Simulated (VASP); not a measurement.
# MnPb7O8 (a cell with a defect) in VASP: single point with PBE+U

Aim: the single point of MnPb7O8 (a cell with a defect) with PBE+U.

All numbers are computed with VASP 6.6.1; they aren't measurements. Logs are shortened: lines on timing, memory, paths and dates and some standing lists are left out, and cuts for length are marked.

## 1. The cell of the first run

The cell holds a defect, 16 atoms: a = 8.008 Å, b = 8.008 Å, c = 5.071 Å, α = 90.00°, β = 90.00°, γ = 90.00°.

## 2. Single point, PBE+U

Input file INCAR:

```
PREC = Accurate
ENCUT = 520
EDIFF = 1E-7
ISMEAR = 0
SIGMA = 0.02
LREAL = Auto
LASPH = True
NELM = 150
ALGO = Normal
ISIF = 2
LWAVE = False
LCHARG = False
LMAXMIX = 4
LDAU = True
LDAUTYPE = 2
LDAUL = -1 2 -1
LDAUU = 0 3.9 0
LDAUJ = 0 0 0
LDAUPRINT = 1
GGA = PE
NBANDS = 94
```

Input file KPOINTS:

```
Automatic mesh
0
Gamma
  2 2 2
```

Input file POSCAR:

```
MnPb7O8
1.0
    8.0078000000      0.0000000000      0.0000000000
    0.0000000000      8.0078000000      0.0000000000
    0.0000000000      0.0000000000      5.0712000000
Pb Mn O
7 1 8
Direct
    0.0000000000      0.2500000000      0.2336000000
    0.5000000000      0.2500000000      0.2336000000
    0.5000000000      0.7500000000      0.2336000000
    0.2500000000      0.0000000000      0.7664000000
    0.2500000000      0.5000000000      0.7664000000
    0.7500000000      0.0000000000      0.7664000000
    0.7500000000      0.5000000000      0.7664000000
    0.0000000000      0.7500000000      0.2336000000
    0.0000000000      0.0000000000      0.0000000000
    0.0000000000      0.5000000000      0.0000000000
    0.5000000000      0.0000000000      0.0000000000
    0.5000000000      0.5000000000      0.0000000000
    0.2500000000      0.2500000000      0.0000000000
    0.2500000000      0.7500000000      0.0000000000
    0.7500000000      0.2500000000      0.0000000000
    0.7500000000      0.7500000000      0.0000000000
```

Potentials or basis: VASP PAW PBE potentials, release 64 (Pb_d, Mn_pv, O).

The run is started by

```bash
$ cat potpaw_PBE.64/Pb_d/POTCAR potpaw_PBE.64/Mn_pv/POTCAR potpaw_PBE.64/O/POTCAR > POTCAR
$ mpirun -np 1 vasp_std > vasp.out
```

OUTCAR:

```text
PREC = Accurate
   ENCUT = 520
   EDIFF = 1E-7
   ISMEAR = 0
   LREAL = Auto
   LASPH = True
   NELM = 150
   ISIF = 2
   GGA = PE

 ion  position               nearest neighbor table
   1  0.000  0.250  0.234-   9 2.33  10 2.33  13 2.33  15 2.33   4 3.69   5 3.69   6 3.69   7 3.69
                             4 3.91   5 3.91   6 3.91   7 3.91   2 4.00   2 4.00
   2  0.500  0.250  0.234-  11 2.33  12 2.33  13 2.33  15 2.33   4 3.69   5 3.69   6 3.69   7 3.69
                             4 3.91   5 3.91   6 3.91   7 3.91   1 4.00   3 4.00   3 4.00   1 4.00
   3  0.500  0.750  0.234-  11 2.33  12 2.33  14 2.33  16 2.33   4 3.69   5 3.69   6 3.69   7 3.69
                             4 3.91   5 3.91   6 3.91   7 3.91   2 4.00   2 4.00
   4  0.250  0.000  0.766-   9 2.33  11 2.33  13 2.33  14 2.33   2 3.69   3 3.69   1 3.69   1 3.91
                             2 3.91   3 3.91   6 4.00   5 4.00   5 4.00   6 4.00
   5  0.250  0.500  0.766-  10 2.33  12 2.33  13 2.33  14 2.33   2 3.69   3 3.69   1 3.69   1 3.91
                             2 3.91   3 3.91   7 4.00   4 4.00   4 4.00   7 4.00
   6  0.750  0.000  0.766-   9 2.33  11 2.33  15 2.33  16 2.33   2 3.69   3 3.69   1 3.69   1 3.91
                             2 3.91   3 3.91   7 4.00   4 4.00   7 4.00   4 4.00
   7  0.750  0.500  0.766-  10 2.33  12 2.33  15 2.33  16 2.33   2 3.69   3 3.69   1 3.69   1 3.91
                             2 3.91   3 3.91   6 4.00   5 4.00   6 4.00   5 4.00
   8  0.000  0.750  0.234-   9 2.33  10 2.33  14 2.33  16 2.33
   9  0.000  0.000  0.000-   1 2.33   4 2.33   6 2.33   8 2.33
  10  0.000  0.500  0.000-   1 2.33   5 2.33   7 2.33   8 2.33
  11  0.500  0.000  0.000-   2 2.33   3 2.33   4 2.33   6 2.33
  12  0.500  0.500  0.000-   2 2.33   3 2.33   5 2.33   7 2.33
  13  0.250  0.250  0.000-   1 2.33   2 2.33   4 2.33   5 2.33
  14  0.250  0.750  0.000-   3 2.33   4 2.33   5 2.33   8 2.33
  15  0.750  0.250  0.000-   1 2.33   2 2.33   6 2.33   7 2.33
  16  0.750  0.750  0.000-   3 2.33   6 2.33   7 2.33   8 2.33

  LATTYP: Found a simple tetragonal cell.
 ALAT       =     8.0078000000
 C/A-ratio  =     0.6332825495

  Lattice vectors:

 A1 = (   8.0078000000,   0.0000000000,   0.0000000000)
 A2 = (   0.0000000000,   8.0078000000,   0.0000000000)
 A3 = (   0.0000000000,   0.0000000000,   5.0712000000)

Analysis of symmetry for initial positions (statically):
=====================================================================
 Subroutine PRICEL returns:
 Original cell was already a primitive cell.

 Routine SETGRP: Setting up the symmetry group for a
 simple tetragonal supercell.

 Subroutine GETGRP returns: Found  8 space group operations
 (whereof  2 operations were pure point group operations)
 out of a pool of 16 trial point group operations.

The static configuration has the point symmetry C_1h.
 The point group associated with its full space group is C_4v.

Analysis of symmetry for dynamics (positions and initial velocities):
=====================================================================
 Subroutine PRICEL returns:
 Original cell was already a primitive cell.

 Routine SETGRP: Setting up the symmetry group for a
 simple tetragonal supercell.

 Subroutine GETGRP returns: Found  8 space group operations
 (whereof  2 operations were pure point group operations)
 out of a pool of 16 trial point group operations.

The dynamic configuration has the point symmetry C_1h.
 The point group associated with its full space group is C_4v.

 Subroutine INISYM returns: Found  8 space group operations
 (whereof  2 operations are pure point group operations),
 and found     1 'primitive' translations

----------------------------------------------------------------------------------------

                                     Primitive cell

  volume of cell :     325.1900

  direct lattice vectors                    reciprocal lattice vectors
     8.007800000  0.000000000  0.000000000     0.124878244  0.000000000  0.000000000
     0.000000000  8.007800000  0.000000000     0.000000000  0.124878244  0.000000000
[... 98 lines left out ...]
   IBRION =     -1    ionic relax: 0-MD 1-quasi-New 2-CG
   NFREE  =      0    steps in history (QN), initial steepest desc. (CG)
   ISIF   =      2    stress and relaxation
   ISYM   =      2    0-nonsym 1-usesym 2-fastsym
   POTIM  = 0.5000    time-step for ionic-motion
   TEBEG  =    0.0;   TEEND  =   0.0 temperature during run
   PSTRESS=    0.0 pullay stress
   NELECT =     159.0000    total number of electrons
   NUPDOWN=      -1.0000    fix difference up-down
   EMIN   =  10.00;   EMAX   =-10.00  energy-range for DOS
   EFERMI =   0.00;   METHOD = LEGACY
   ISMEAR =     0;   SIGMA  =   0.02  broadening in eV -4-tet -1-fermi 0-gaus
   EFERMI_NEDOS =   21; number of points for ismear=-14 and -15
   IALGO  =     38    algorithm
   IMIX   =      4    mixing-type and parameters
     AMIX     =   0.40;   BMIX     =  1.00
     AMIX_MAG =   1.60;   BMIX_MAG =  1.00
  volume/ion in A,a.u.               =      20.32       137.16
  Fermi-wavevector in a.u.,A,eV,Ry     =   1.289718  2.437214 22.631563  1.663373
  Thomas-Fermi vector in A             =   2.421594
   LORBIT       =      0    0 simple, 1 ext, 2 COOP (PROOUT), +10 PAW based schemes
 LDA+U is selected, type is set to LDAUTYPE =  2
   angular momentum for each species LDAUL =    -1    2   -1
   U (eV)           for each species LDAUU =   0.0  3.9  0.0
   J (eV)           for each species LDAUJ =   0.0  0.0  0.0
   GGA     = PE    functional components
   LHFCALC =     F    Hartree Fock is set to
   AEXX    =    0.0000 exact exchange contribution
   IVDW    =     0    specifies the selected vdW correction
   LEPSILON=     F    determine dielectric tensor
   LRPA    =     F    only Hartree local field effects (RPA)
 non-spin polarized calculation
 Gauss-broadening in eV      SIGMA  =   0.02
  energy-cutoff  :      520.00
  volume of cell :      325.19
 maximum number of plane-waves:      8790
 NGX is ok and might be reduce to    60
   NGX = 29   NGY = 29   NGZ = 19

atom =   8  type =  2  l = 2

 onsite density matrix

spin component  1

  0.9275  0.0000  0.0000 -0.0000 -0.0000
  0.0000  0.2733 -0.0000 -0.0000 -0.0000
  0.0000 -0.0000  0.9079  0.0000  0.0000
 -0.0000 -0.0000  0.0000  0.2733  0.0000
 -0.0000 -0.0000  0.0000  0.0000  0.1126

spin component  2

  0.9275  0.0000  0.0000 -0.0000 -0.0000
  0.0000  0.2733 -0.0000 -0.0000 -0.0000
  0.0000 -0.0000  0.9079  0.0000  0.0000
 -0.0000 -0.0000  0.0000  0.2733  0.0000
 -0.0000 -0.0000  0.0000  0.0000  0.1126

 occupancies and eigenvectors

  o =  0.1126  v =  0.0000 -0.0000 -0.0000  0.0000  1.0000  0.0000  0.0000  0.0000  0.0000  0.0000      0.0000  0.0000  0.0000  0.0000  0.0000  0.0000  0.0000  0.0000  0.0000  0.0000
  o =  0.1126  v =  0.0000  0.0000  0.0000  0.0000  0.0000  0.0000 -0.0000 -0.0000  0.0000  1.0000      0.0000  0.0000  0.0000  0.0000  0.0000  0.0000  0.0000  0.0000  0.0000  0.0000
  o =  0.2733  v =  0.0000 -0.9998 -0.0000  0.0213 -0.0000  0.0000  0.0000  0.0000  0.0000  0.0000      0.0000  0.0000  0.0000  0.0000  0.0000  0.0000  0.0000  0.0000  0.0000  0.0000
  o =  0.2733  v =  0.0000  0.0000  0.0000  0.0000  0.0000  0.0000 -0.9998 -0.0000  0.0213 -0.0000      0.0000  0.0000  0.0000  0.0000  0.0000  0.0000  0.0000  0.0000  0.0000  0.0000
  o =  0.2733  v =  0.0000  0.0000  0.0000  0.0000  0.0000  0.0000 -0.0213 -0.0000 -0.9998  0.0000      0.0000  0.0000  0.0000  0.0000  0.0000  0.0000  0.0000  0.0000  0.0000  0.0000
  o =  0.2733  v =  0.0000 -0.0213 -0.0000 -0.9998  0.0000  0.0000  0.0000  0.0000  0.0000  0.0000      0.0000  0.0000  0.0000  0.0000  0.0000  0.0000  0.0000  0.0000  0.0000  0.0000
  o =  0.9079  v =  0.0000 -0.0000  1.0000 -0.0000  0.0000  0.0000  0.0000  0.0000  0.0000  0.0000      0.0000  0.0000  0.0000  0.0000  0.0000  0.0000  0.0000  0.0000  0.0000  0.0000
  o =  0.9079  v =  0.0000  0.0000  0.0000  0.0000  0.0000  0.0000 -0.0000  1.0000 -0.0000  0.0000      0.0000  0.0000  0.0000  0.0000  0.0000  0.0000  0.0000  0.0000  0.0000  0.0000
  o =  0.9275  v =  0.0000  0.0000  0.0000  0.0000  0.0000  1.0000  0.0000  0.0000  0.0000  0.0000      0.0000  0.0000  0.0000  0.0000  0.0000  0.0000  0.0000  0.0000  0.0000  0.0000
  o =  0.9275  v =  1.0000  0.0000  0.0000  0.0000  0.0000  0.0000  0.0000  0.0000  0.0000  0.0000      0.0000  0.0000  0.0000  0.0000  0.0000  0.0000  0.0000  0.0000  0.0000  0.0000

 number of electron     159.0000008 magnetization

 Free energy of the ion-electron system (eV)
  ---------------------------------------------------
  ext. energy  EPLUGINS =         0.00000000
  ---------------------------------------------------
  free energy    TOTEN  =       -83.47444479 eV

  energy without entropy =      -83.46548713  energy(sigma->0) =      -83.46996596

 E-fermi :   5.3509     XC(G=0):  -9.5824

 val. band max:        5.3469372686   @ k =   0.5000   0.0000   0.5000
 cond. band min:       5.3601699849   @ k =   0.0000   0.0000   0.0000
 fundamental gap:      0.0132327163
 Fermi energy:         5.3508977678

 k-point     1 :       0.0000    0.0000    0.0000
  band No.  band energies     occupation
      1     -43.4132      2.00000
      2     -43.4130      2.00000
      3     -43.1153      2.00000
      4     -13.7782      2.00000
      5     -13.5491      2.00000
      6     -13.5491      2.00000
[... 553 lines left out ...]
     90       8.3000      0.00000
     91       8.3126      0.00000
 [bands above 91 left out]

------------------------ aborting loop because EDIFF is reached ----------------------------------------

  FORCE on cell =-STRESS in cart. coord.  units (eV):
  Direction    XX          YY          ZZ          XY          YZ          ZX
  --------------------------------------------------------------------------------------
  -------------------------------------------------------------------------------------
  Total       -0.4811510     -0.4811510     -2.6161349      0.0000000     -0.0000000     -0.0000000
  in kB       -2.3705808     -2.3705808    -12.8894250      0.0000000     -0.0000000     -0.0000000
  external PRESSURE =      -5.8768622 kB  Pullay stress =       0.0000000 kB

 VOLUME and BASIS-vectors are now :
 -----------------------------------------------------------------------------
  energy-cutoff  :      520.00
  volume of cell :      325.19
      direct lattice vectors                 reciprocal lattice vectors
     8.007800000  0.000000000  0.000000000     0.124878244  0.000000000  0.000000000
     0.000000000  8.007800000  0.000000000     0.000000000  0.124878244  0.000000000
     0.000000000  0.000000000  5.071200000     0.000000000  0.000000000  0.197191986

 POSITION                                       TOTAL-FORCE (eV/Angst)
 -----------------------------------------------------------------------------------
      0.00000      2.00195      1.18463         0.000000      0.000000      0.311098
      4.00390      2.00195      1.18463         0.000000      0.000000      0.230734
      4.00390      6.00585      1.18463         0.000000      0.000000      0.311098
      2.00195      0.00000      3.88657        -0.277539     -0.277539     -0.077544
      2.00195      4.00390      3.88657        -0.277539      0.277539     -0.077544
      6.00585      0.00000      3.88657         0.277539     -0.277539     -0.077544
[... 8 lines left out ...]
      6.00585      2.00195      0.00000        -0.071794     -0.000000     -0.070579
      6.00585      6.00585      0.00000         1.041643      0.000000      1.029466
 -----------------------------------------------------------------------------------
    total drift:                                0.000000      0.000000      0.007682

  FREE ENERGIE OF THE ION-ELECTRON SYSTEM (eV)
  ---------------------------------------------------
  free  energy   TOTEN  =       -83.4744447855 eV

  energy  without entropy=      -83.4654871297  energy(sigma->0) =      -83.46996596
```

Wall time 9.8 min (1 thread of Intel Xeon Platinum 8375C at 2.90GHz (Ice Lake), shared host); peak memory 0.42 GiB.

Results:

```yaml
Free_energy: -83.4744 eV
Pressure: -0.6 GPa
Largest_force: 4.378 eV/Å
Band_gap_on_the_k_mesh: zero (an odd number of electrons rules out a gap without spin polarisation)
```

Forces on the atoms (eV/Å):
```
Pb   0.000  0.000  0.311
Pb   0.000  0.000  0.231
Pb   0.000  0.000  0.311
Pb  -0.278 -0.278 -0.078
Pb  -0.278  0.278 -0.078
Pb   0.278 -0.278 -0.078
Pb   0.278  0.278 -0.078
Mn   0.000  0.000 -4.378
O    0.000 -1.042  1.029
O    0.000  1.042  1.029
O    0.000  0.072 -0.071
O    0.000 -0.072 -0.071
O    0.072  0.000 -0.071
O   -1.042  0.000  1.029
O   -0.072  0.000 -0.071
O    1.042  0.000  1.029
```

Levels at points of the mesh, in eV from the Fermi level:
| k point | band 76 | band 77 | band 78 | band 79 | band 80 | band 81 | band 82 | band 83 |
| --- | --- | --- | --- | --- | --- | --- | --- | --- |
| (0.00, 0.00, 0.00) | -2.26 | -1.95 | -1.86 | -1.10 | 0.01 | 0.01 | 0.63 | 0.77 |
| (0.50, 0.00, 0.00) | -2.22 | -2.22 | -1.58 | -1.16 | 0.02 | 0.09 | 0.45 | 0.88 |
| (0.50, 0.50, 0.00) | -2.08 | -1.36 | -1.36 | -1.36 | -0.02 | -0.02 | 0.75 | 0.87 |
| (0.00, 0.00, 0.50) | -1.82 | -1.82 | -1.77 | -1.64 | 0.07 | 0.07 | 0.47 | 0.83 |
| (0.50, 0.00, 0.50) | -2.00 | -1.94 | -1.77 | -1.58 | 0.00 | 0.09 | 0.68 | 0.90 |
| (0.50, 0.50, 0.50) | -1.85 | -1.85 | -1.79 | -1.71 | 0.01 | 0.01 | 0.96 | 0.97 |

Eigenvalues of the final occupation matrices:
```csv
site,spin,trace,eigenvalues
site 8 d,1,2.49,0.11 0.27 0.27 0.91 0.93
site 8 d,2,2.49,0.11 0.27 0.27 0.91 0.93
```

Caveat: the k points lie up to 0.62 Å⁻¹ apart, too coarse for converged energies and pressures of a metal; spin-orbit coupling is left out, which moves the levels of the heavy elements; an odd number of electrons without spin polarisation forces a metal; a magnetic or distorted state may lie lower; the run has no spin polarisation; U without spin polarisation on a metal has little footing. Spin polarisation is off, so any magnetic state and its effect on volume and gap are missing.
